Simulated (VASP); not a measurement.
A run of VASP 6.6.1:

INCAR

```
ALGO = Normal
DIPOL = 0.5 0.5 0.500
EDIFF = 1E-7
EDIFFG = -0.01
ENCUT = 520
GGA = PE
IBRION = 2
IDIPOL = 3
ISIF = 2
ISMEAR = 0
IVDW = 12
LASPH = True
LCHARG = False
LDIPOL = True
LREAL = False
LWAVE = False
NELM = 100
NSW = 70
PREC = Accurate
SIGMA = 0.02
```

KPOINTS

```
k-points
0
Gamma
  6 6 1
```

Contents of POSCAR:

```
ZnS
1.0
    3.8699331670      0.0000000000      0.0000000000
   -1.9349665835      3.3514604335      0.0000000000
    0.0000000000      0.0000000000     32.6074588699
Zn S
2 2
Selective dynamics
Direct
    0.3333333333      0.6666666667      0.4493980808  F F T
    0.3333333333      0.6666666667      0.5506591061  F F T
    0.6666666667      0.3333333333      0.4493408939  T T T
    0.0000000000      0.0000000000      0.5506019192  T T T
```

Potentials or basis: VASP PAW PBE potentials, release 64 (Zn, S).

Run with:

```console
$ cat potpaw_PBE.64/Zn/POTCAR potpaw_PBE.64/S/POTCAR > POTCAR
$ mpirun -np 1 vasp_std > vasp.out
```

Hardware: 1 thread of AMD EPYC 7R43 64-Core Processor (Zen 3), with other jobs on the host.

**Question.** Estimate the wall time of this run.

**Answer.** Wall time 21 min on 1 thread of AMD EPYC 7R43 64-Core Processor (Zen 3), with other jobs on the host, peak memory 0.5 GiB. Counts: scf iterations 163, k points 7, ion steps 10.
